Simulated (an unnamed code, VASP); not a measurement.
## One calculation of HfTl2PbS4, two programs

```
Hf Tl Pb S
1.0
     7.73475   -4.11275    0.00000
     7.73475    4.11275    0.00000
    -2.21398    0.00000    6.33454
Hf Tl Pb S
2 4 2 8
Direct
  0.87881 0.12119 0.25000
  0.12119 0.87881 0.75000
  0.87504 0.62311 0.23088
  0.37689 0.12496 0.26912
  0.12496 0.37689 0.76912
  0.62311 0.87504 0.73088
  0.37690 0.62310 0.25000
  0.62310 0.37690 0.75000
  0.99442 0.19832 0.00351
  0.80168 0.00558 0.49649
  0.00558 0.80168 0.99649
  0.20663 0.99818 0.51457
  0.76969 0.44422 0.46348
  0.55578 0.23031 0.03652
  0.23031 0.55578 0.53652
  0.44422 0.76969 0.96348
```

Alike in both runs: task electric field gradients; functional PBE; k mesh 4 × 4 × 5; occupations fermi-dirac, width 0.02 eV; no spin polarisation.

|  | VASP | unnamed code |
| --- | --- | --- |
| version | VASP 6.6.1 | unnamed code |
| potentials or method | VASP PAW PBE potentials, release 64 (Hf_pv, Tl_d, Pb_d, S) | plane-wave PAW, scalar-relativistic |
| plane-wave cutoff (eV) | 520 | 420 |
| valence electrons in the cell | 148 | 180 |

```csv
,VASP,unnamed code,unnamed code less VASP
gap on the k mesh at the Fermi level (eV),0.83,0.82,-0.010
pressure (GPa),1.6,1.8,+0.25
"traceless stress, the component that is largest in VASP (GPa)",0.20,0.21,+0.008
rms of the force components (eV/Å),0.097,0.088,-0.0093
size of Vzz on the site where it differs most (V/Å²),48.2,69.1,+20.94
```

Atom by atom the forces differ by 0.019 eV/Å (rms over components). One of these differences is far larger than is usual between the two programs; its cause wasn't traced. VASP's potentials hold 148 valence electrons a cell and the unnamed code's 180, so a difference there can come from the potentials and not from the codes.

Spin-orbit coupling is off throughout.

Cost of the runs:

|  | VASP | unnamed code |
| --- | --- | --- |
| wall time | not given | 264 s |
| run on | 4 cores (one MPI rank each) | 1 thread |
| processor | Intel Xeon Platinum 8259CL (Skylake/Cascade Lake) | Arm Neoverse V2 |
| launch command | `mpirun -np 4 vasp_std > vasp.out` | `dft run input.yaml --threads 1 --pin off --max-ram 3072MiB --backend cpu --events-out ev --progress --plain --runs-dir out` |

Each time is that of a single run on a shared host, so it is rough. A time includes anything else that the run computed. The unnamed code was a development build.
